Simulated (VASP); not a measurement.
# SiP in VASP: a series of runs

The runs below take SiP through single point, with PBE.

Program: VASP 6.6.1. These are calculated values, not measurements. Logs are shortened: lines on timing, memory, paths and dates and some standing lists are left out, and cuts for length are marked.

## (1) The cell of the first run

The cell holds an amorphous packing of atoms, 16 atoms: a = 6.224 Å, b = 5.917 Å, c = 5.856 Å, α = 92.24°, β = 91.36°, γ = 90.19°.

## (2) Single point, PBE

INCAR reads:

```
ALGO = Normal
EDIFF = 1E-6
ENCUT = 520
GGA = PE
ISIF = 2
ISMEAR = -1
ISYM = 0
LASPH = T
LCHARG = T
LELF = T
LREAL = Auto
LVHAR = T
LWAVE = F
NBANDS = 50
NELM = 80
PREC = Accurate
SIGMA = 0.05
```

KPOINTS reads:

```
Automatic mesh
0
Gamma
  1 1 1
  0.25 0.25 0.25
```

POSCAR reads:

```
SiP
1.0
    6.2232790000     -0.0106730000     -0.0715470000
   -0.0106730000      5.9163510000     -0.1152730000
   -0.0715470000     -0.1152730000      5.8539670000
Si P
8 8
Direct
    0.6684555293      0.2982150727      0.5346752269
    0.1399180360      0.3788423060      0.6597703753
    0.0687038337      0.9524777064      1.0035407640
    0.2787939009      0.8593497316      0.3547932007
    0.6542482359      0.9239502056      0.8267151165
    0.0413825541      0.5035979078      0.2640541088
    0.7419123716      0.6781110703      0.5161111263
   -0.0313574281      1.0045624451      0.5987152638
    0.9371370259      0.5942125602      0.9032124724
    0.6443292560      0.3523437514      0.9434939668
    0.8464342887      0.1706862406      0.2139852085
    0.6073666283      0.8642963625      0.2144233636
    0.3811262010      0.6826612044      0.6694849563
    0.3579020661      0.1301106778      0.8512969184
    0.3197356375      0.2574897645      0.3405158832
    0.3996369718      0.5412073651      0.1452760877
```

Potentials or basis: VASP PAW PBE potentials, release 64 (Si, P).

Launch:

```bash
cat potpaw_PBE.64/Si/POTCAR potpaw_PBE.64/P/POTCAR > POTCAR
mpirun -np 1 vasp_std > vasp.out
```

OUTCAR:

```text
EDIFF = 1E-6
   ENCUT = 520
   GGA = PE
   ISIF = 2
   ISMEAR = -1
   ISYM = 0
   LASPH = T
   LREAL = Auto
   NELM = 80
   PREC = Accurate

 ion  position               nearest neighbor table
   1  0.668  0.298  0.535-   7 2.30  11 2.31  10 2.41  15 2.43   8 2.59   5 2.85  14 2.91  13 2.99
                             2 3.04   6 3.11
   2  0.140  0.379  0.660-   9 2.28  15 2.29  14 2.31  13 2.34   8 2.46   6 2.52   1 3.04
   3  0.069  0.952  0.004-  11 2.25  14 2.30   9 2.32   8 2.47   4 2.49   5 2.76  15 3.02   6 3.12

   4  0.279  0.859  0.355-  12 2.22  13 2.23  16 2.34  15 2.37   3 2.49   8 2.56   6 2.60
   5  0.654  0.924  0.827-  14 2.22  12 2.34   7 2.36  13 2.36   8 2.45  10 2.60   9 2.68   3 2.76
                             1 2.85  11 2.88
   6  0.041  0.504  0.264-   9 2.28  15 2.31  11 2.32  16 2.36   2 2.52   7 2.60   4 2.60   1 3.11
                             3 3.12
   7  0.742  0.678  0.516-  12 2.26   1 2.30   5 2.36   8 2.42  13 2.44   6 2.60   9 2.61
   8  0.969  0.005  0.599-   7 2.42   5 2.45   2 2.46   3 2.47   4 2.56   1 2.59  11 2.59  14 2.89

   9  0.937  0.594  0.903-   6 2.28   2 2.28   3 2.32  10 2.34   7 2.61   5 2.68
  10  0.644  0.352  0.943-  16 2.23  14 2.25  11 2.30   9 2.34   1 2.41   5 2.60
  11  0.846  0.171  0.214-   3 2.25  10 2.30   1 2.31   6 2.32  12 2.34   8 2.59   5 2.88
  12  0.607  0.864  0.214-   4 2.22   7 2.26  16 2.32   5 2.34  11 2.34
  13  0.381  0.683  0.669-   4 2.23   2 2.34   5 2.36   7 2.44  14 2.82  16 2.94   1 2.99
  14  0.358  0.130  0.851-   5 2.22  10 2.25   3 2.30   2 2.31  13 2.82   8 2.89   1 2.91  16 2.93
                            15 2.95
  15  0.320  0.257  0.341-  16 2.13   2 2.29   6 2.31   4 2.37   1 2.43  14 2.95   3 3.02
  16  0.400  0.541  0.145-  15 2.13  10 2.23  12 2.32   4 2.34   6 2.36  14 2.93  13 2.94

IMPORTANT INFORMATION: All symmetrisations will be switched off!
NOSYMM: (Re-)initialisation of all symmetry stuff for point group C_1.

----------------------------------------------------------------------------------------

                                     Primitive cell

  volume of cell :     215.4240

  direct lattice vectors                    reciprocal lattice vectors
     6.223279000 -0.010673000 -0.071547000     0.160710214  0.000328315  0.001970660
    -0.010673000  5.916351000 -0.115273000     0.000328315  0.169088646  0.003333610
    -0.071547000 -0.115273000  5.853967000     0.001970660  0.003333610  0.170914061

  length of vectors
     6.223699414  5.917483497  5.855538957     0.160722631  0.169121823  0.170957926

  position of ions in fractional coordinates (direct lattice)
     0.668455529  0.298215073  0.534675227
     0.139918036  0.378842306  0.659770375
     0.068703834  0.952477706  0.003540764
     0.278793901  0.859349732  0.354793201
     0.654248236  0.923950206  0.826715116
     0.041382554  0.503597908  0.264054109
     0.741912372  0.678111070  0.516111126
     0.968642572  0.004562445  0.598715264
     0.937137026  0.594212560  0.903212472
     0.644329256  0.352343751  0.943493967
     0.846434289  0.170686241  0.213985208
     0.607366628  0.864296362  0.214423364
     0.381126201  0.682661204  0.669484956
     0.357902066  0.130110678  0.851296918
     0.319735638  0.257489765  0.340515883
     0.399636972  0.541207365  0.145276088

  ion indices of the primitive-cell ions
   primitive index   ion index
                 1           1
                 2           2
                 3           3
                 4           4
                 5           5
                 6           6
                 7           7
                 8           8
                 9           9
                10          10
                11          11
                12          12
                13          13
                14          14
                15          15
                16          16

----------------------------------------------------------------------------------------

 KPOINTS: Automatic mesh

Automatic generation of k-mesh.
 Grid dimensions read from file:
 generate k-points for:    1    1    1

 Generating k-lattice:

  Cartesian coordinates                     Fractional coordinates (reciprocal lattice)
     0.160710214  0.000328315  0.001970660     1.000000000 -0.000000000 -0.000000000
     0.000328315  0.169088646  0.003333610    -0.000000000  1.000000000  0.000000000
     0.001970660  0.003333610  0.170914061    -0.000000000  0.000000000  1.000000000

  Length of vectors
     0.160722631  0.169121823  0.170957926

  Shift w.r.t. Gamma in fractional coordinates (k-lattice)
     0.250000000  0.250000000  0.250000000

 Subroutine IBZKPT returns following result:
 ===========================================

 Found      1 irreducible k-points:

 Following reciprocal coordinates:
            Coordinates               Weight
  0.250000  0.250000  0.250000      2.000000
   k-points           NKPTS =      1   k-points in BZ     NKDIM =      1   number of bands    NBANDS=     50
   number of dos      NEDOS =    301   number of ions     NIONS =     16
   total plane-waves  NPLWV = 110592
   dimension x,y,z NGX =    48 NGY =   48 NGZ =   48
   dimension x,y,z NGXF=    96 NGYF=   96 NGZF=   96
   ions per type =               8   8
   NGX,Y,Z   is equivalent  to a cutoff of  12.82, 13.49, 13.63 a.u.
   NGXF,Y,Z  is equivalent  to a cutoff of  25.64, 26.97, 27.26 a.u.
 SYSTEM =  unknown system
   PREC   = accura    normal or accurate (medium, high low for compatibility)
   ISTART =      0    job   : 0-new  1-cont  2-samecut
   ICHARG =      2    charge: 1-file 2-atom 10-const
   ISPIN  =      1    spin polarized calculation?
   LNONCOLLINEAR =      F non collinear calculations
   LSORBIT =      F    spin-orbit coupling
   LASPH  =      T    aspherical Exc in radial PAW
   ENCUT  =  520.0 eV  38.22 Ry    6.18 a.u.  11.57 11.00 10.89*2*pi/ulx,y,z
   NELM   =     80;   NELMIN=  2; NELMDL= -5     # of ELM steps
   EDIFF  = 0.1E-05   stopping-criterion for ELM
   LREAL  =      T    real-space projection
   EDIFFG = 0.1E-04   stopping-criterion for IOM
   NSW    =      0    number of steps for IOM
   IBRION =     -1    ionic relax: 0-MD 1-quasi-New 2-CG
   NFREE  =      0    steps in history (QN), initial steepest desc. (CG)
   ISIF   =      2    stress and relaxation
   ISYM   =      0    0-nonsym 1-usesym 2-fastsym
   POTIM  = 0.5000    time-step for ionic-motion
   TEBEG  =    0.0;   TEEND  =   0.0 temperature during run
   PSTRESS=    0.0 pullay stress
   NELECT =      72.0000    total number of electrons
   NUPDOWN=      -1.0000    fix difference up-down
   EMIN   =  10.00;   EMAX   =-10.00  energy-range for DOS
   EFERMI =   0.00;   METHOD = LEGACY
   ISMEAR =    -1;   SIGMA  =   0.05  broadening in eV -4-tet -1-fermi 0-gaus
   EFERMI_NEDOS =   21; number of points for ismear=-14 and -15
   IALGO  =     38    algorithm
   IMIX   =      4    mixing-type and parameters
     AMIX     =   0.40;   BMIX     =  1.00
     AMIX_MAG =   1.60;   BMIX_MAG =  1.00
  volume/ion in A,a.u.               =      13.46        90.86
  Fermi-wavevector in a.u.,A,eV,Ry     =   1.136112  2.146940 17.561712  1.290749
  Thomas-Fermi vector in A             =   2.272817
   LORBIT       =      0    0 simple, 1 ext, 2 COOP (PROOUT), +10 PAW based schemes
   GGA     = PE    functional components
   LHFCALC =     F    Hartree Fock is set to
   AEXX    =    0.0000 exact exchange contribution
   IVDW    =     0    specifies the selected vdW correction
   LEPSILON=     F    determine dielectric tensor
   LRPA    =     F    only Hartree local field effects (RPA)
 non-spin polarized calculation
  energy-cutoff  :      520.00
  volume of cell :      215.42
 maximum number of plane-waves:      5810
 NGX is ok and might be reduce to    48
   NGX = 23   NGY = 21   NGZ = 21

 number of electron      71.9999999 magnetization

 Free energy of the ion-electron system (eV)
  ---------------------------------------------------
  ext. energy  EPLUGINS =         0.00000000
  ---------------------------------------------------
  free energy    TOTEN  =       -80.25613836 eV

  energy without entropy =      -80.25607576  energy(sigma->0) =      -80.25610706

 E-fermi :  11.0310     XC(G=0): -11.4873

 val. band max:       10.5053214615   @ k =   0.2500   0.2500   0.2500
 cond. band min:      11.5568655230   @ k =   0.2500   0.2500   0.2500
 fundamental gap:      1.0515440615
 Fermi energy:        11.0310138613

 k-point     1 :       0.2500    0.2500    0.2500
  band No.  band energies     occupation
      1      -5.2118      2.00000
      2      -3.8014      2.00000
      3      -3.3185      2.00000
      4      -2.9685      2.00000
      5      -1.5874      2.00000
      6      -1.0912      2.00000
      7      -0.7478      2.00000
      8       0.1608      2.00000
      9       0.4937      2.00000
     10       0.8813      2.00000
     11       1.7872      2.00000
     12       2.0123      2.00000
     13       2.5509      2.00000
     14       3.0898      2.00000
     15       3.3930      2.00000
     16       3.8140      2.00000
     17       4.0852      2.00000
     18       4.5921      2.00000
     19       4.9345      2.00000
     20       4.9852      2.00000
     21       6.1292      2.00000
     22       6.3770      2.00000
     23       6.7744      2.00000
     24       7.0048      2.00000
     25       7.2332      2.00000
     26       7.6476      2.00000
     27       7.7088      2.00000
     28       7.9377      2.00000
     29       8.2049      2.00000
     30       8.6209      2.00000
     31       8.8377      2.00000
     32       9.1056      2.00000
     33       9.4801      2.00000
     34       9.6917      2.00000
     35      10.0054      2.00000
     36      10.5053      1.99995
     37      11.5569      0.00005
     38      11.8441      0.00000
     39      12.0687      0.00000
     40      12.2595      0.00000
     41      12.5519      0.00000
     42      12.7174      0.00000
     43      12.9610      0.00000
     44      13.1233      0.00000
     45      13.5464      0.00000
     46      13.7727      0.00000
     47      13.8368      0.00000
     48      14.3696      0.00000
 [bands above 48 left out]

------------------------ aborting loop because EDIFF is reached ----------------------------------------

  FORCE on cell =-STRESS in cart. coord.  units (eV):
  Direction    XX          YY          ZZ          XY          YZ          ZX
  --------------------------------------------------------------------------------------
  -------------------------------------------------------------------------------------
  Total       16.5779052     30.8207963     28.5563309     12.7989973     18.0462396     19.2228590
  in kB      123.2951994    229.2241497    212.3825943     95.1902491    134.2156734    142.9665692
  external PRESSURE =     188.3006478 kB  Pullay stress =       0.0000000 kB

 VOLUME and BASIS-vectors are now :
 -----------------------------------------------------------------------------
  energy-cutoff  :      520.00
  volume of cell :      215.42
      direct lattice vectors                 reciprocal lattice vectors
     6.223279000 -0.010673000 -0.071547000     0.160710214  0.000328315  0.001970660
    -0.010673000  5.916351000 -0.115273000     0.000328315  0.169088646  0.003333610
    -0.071547000 -0.115273000  5.853967000     0.001970660  0.003333610  0.170914061

 POSITION                                       TOTAL-FORCE (eV/Angst)
 -----------------------------------------------------------------------------------
      4.11855      1.69558      3.04777        -0.655850     -0.602441      0.655887
      0.81950      2.16382      3.80859         0.366186     -0.365175      0.233140
      0.41714      5.63405     -0.09398         0.660373     -0.517343     -0.601691
      1.70046      5.04034      1.95794        -1.343418     -0.075785     -0.349447
      4.00256      5.36413      4.68625        -0.031758     -0.081676      0.202549
      0.23327      2.94858      1.48475         0.270694      0.087655      0.094682
      4.57296      3.94453      2.89005         0.117576     -0.135534      0.028807
      5.98525     -0.05236      3.43503         0.356350      1.206529      0.066755
      5.76110      3.40145      5.15183        -0.473387      0.544631     -0.600621
      3.93858      1.96895      5.43647         0.293662     -0.855241     -0.795239
      5.25046      0.97614      1.17243        -0.048125     -0.353563      0.328916
      3.75525      5.08228      1.11214         0.242679      0.115800     -0.871207
      2.31667      3.95762      3.81318         0.106453      0.071275      0.773710
      2.16503      0.66783      4.94286        -0.319289      0.554006      0.587961
      1.96269      1.48073      1.94081         0.411765     -0.691710      0.829466
      2.47088      3.18096      0.75946         0.046087      1.098573     -0.583667
 -----------------------------------------------------------------------------------
    total drift:                                0.000830     -0.006064      0.002802

  FREE ENERGIE OF THE ION-ELECTRON SYSTEM (eV)
  ---------------------------------------------------
  free  energy   TOTEN  =       -80.2561383550 eV

  energy  without entropy=      -80.2560757551  energy(sigma->0) =      -80.25610706
```

Run time: 43 s. Hardware: 1 thread of Oxide Virtual Turin-like, shared host; peak memory 0.26 GiB.

Results:

| Property | Result |
| --- | --- |
| Free energy | -80.2561 eV |
| Pressure | 18.8 GPa |
| Largest force | 1.390 eV/Å |
| Band gap on the k mesh | 1.05 eV |

Forces in eV/Å, atoms in the order of the input:
```
Si  -0.656 -0.602  0.656
Si   0.366 -0.365  0.233
Si   0.660 -0.517 -0.602
Si  -1.343 -0.076 -0.349
Si  -0.032 -0.082  0.203
Si   0.271  0.088  0.095
Si   0.118 -0.136  0.029
Si   0.356  1.207  0.067
P   -0.473  0.545 -0.601
P    0.294 -0.855 -0.795
P   -0.048 -0.354  0.329
P    0.243  0.116 -0.871
P    0.106  0.071  0.774
P   -0.319  0.554  0.588
P    0.412 -0.692  0.829
P    0.046  1.099 -0.584
```

Stress tensor (GPa, compression positive):
```
12.33  9.52 14.30
 9.52 22.92 13.42
14.30 13.42 21.24
```

Levels at points of the mesh, in eV from the valence-band top:
| k point | band 34 | band 35 | band 36 | band 37 | band 38 | band 39 |
| --- | --- | --- | --- | --- | --- | --- |
| (0.25, 0.25, 0.25) | -0.81 | -0.50 | 0.00 | 1.05 | 1.34 | 1.56 |

Caveat: the k points lie up to 1.07 Å⁻¹ apart.

## (3) Single point, PBE

INCAR reads:

```
SYSTEM = SiP
  PREC = Accurate
  ENCUT = 520
  EDIFF = 1E-7
  ISMEAR = -1
  SIGMA = 0.05
  LREAL = Auto
  LASPH = .True.
  NELM = 60
  ALGO = Normal
  ISIF = 2
  LWAVE = .False.
  LCHARG = .False.
  GGA = PE
  ISYM = 0
  NBANDS = 50
```

KPOINTS is that of step 2.

POSCAR reads:

```
SiP
1.0
    6.2232790000     -0.0106730000     -0.0715470000
   -0.0106730000      5.9163510000     -0.1152730000
   -0.0715470000     -0.1152730000      5.8539670000
Si P
8 8
Direct
    0.6116937750      0.3171923909      0.5320926088
    0.1803717890      0.3894818965      0.6516139922
    0.0945998833      0.9392273269      0.9793435613
    0.2816048951      0.8490160661      0.3434844464
    0.6691814266      0.9204534624      0.8185489183
    0.0402105785      0.5090150247      0.2525602955
    0.7614014165      0.6664864272      0.5020620849
   -0.0161421724      1.0557080565      0.5928855955
    0.9347120896      0.6022413732      0.8733195824
    0.6774302967      0.3262015197      0.9214948313
    0.8535463015      0.1446622450      0.2337036284
    0.6126728870      0.8473330263      0.2090475616
    0.3745744986      0.7242216948      0.6995819910
    0.3549581333      0.1392564095      0.8575930977
    0.3081895218      0.2593176527      0.2996447297
    0.4261290859      0.5455398841      0.0951772152
```

Potentials or basis: VASP PAW PBE potentials, release 64 (Si, P).

Launch:

```bash
cat potpaw_PBE.64/Si/POTCAR potpaw_PBE.64/P/POTCAR > POTCAR
mpirun -np 1 vasp_std > vasp.out
```

Wall time 47 s (1 thread of Oxide Virtual Turin-like, shared host); peak memory 0.25 GiB.

Results (log left out):

* Free energy: -80.4112 eV
* Pressure: 18.4 GPa
* Largest force: 1.382 eV/Å
* Band gap on the k mesh: 0.88 eV

Forces on the atoms (eV/Å):
```
Si  -0.288 -0.950 -0.152
Si  -0.153  0.811  0.223
Si  -0.768 -0.438  0.536
Si  -1.141 -0.343 -0.363
Si   0.475  0.483 -0.176
Si   0.469 -0.142 -0.251
Si   0.295  0.732  0.120
Si  -0.639 -0.727 -0.209
P    0.260 -0.671  0.363
P    0.251  0.130  0.315
P    0.746  1.025 -0.066
P    0.093  0.368 -0.738
P   -0.578 -0.455 -0.222
P    1.322  0.361 -0.180
P    0.121  0.002 -0.165
P   -0.466 -0.185  0.965
```

Stress tensor (GPa, compression positive):
```
13.25 13.56 17.32
13.56 21.80 12.75
17.32 12.75 20.14
```

Levels at points of the mesh, in eV from the valence-band top:
| k point | band 32 | band 33 | band 34 | band 35 | band 36 | band 37 | band 38 | band 39 | band 40 | band 41 |
| --- | --- | --- | --- | --- | --- | --- | --- | --- | --- | --- |
| (0.25, 0.25, 0.25) | -1.47 | -1.10 | -0.87 | -0.72 | 0.00 | 0.88 | 1.25 | 1.48 | 1.71 | 1.82 |

Caveat: the k points lie up to 1.07 Å⁻¹ apart.
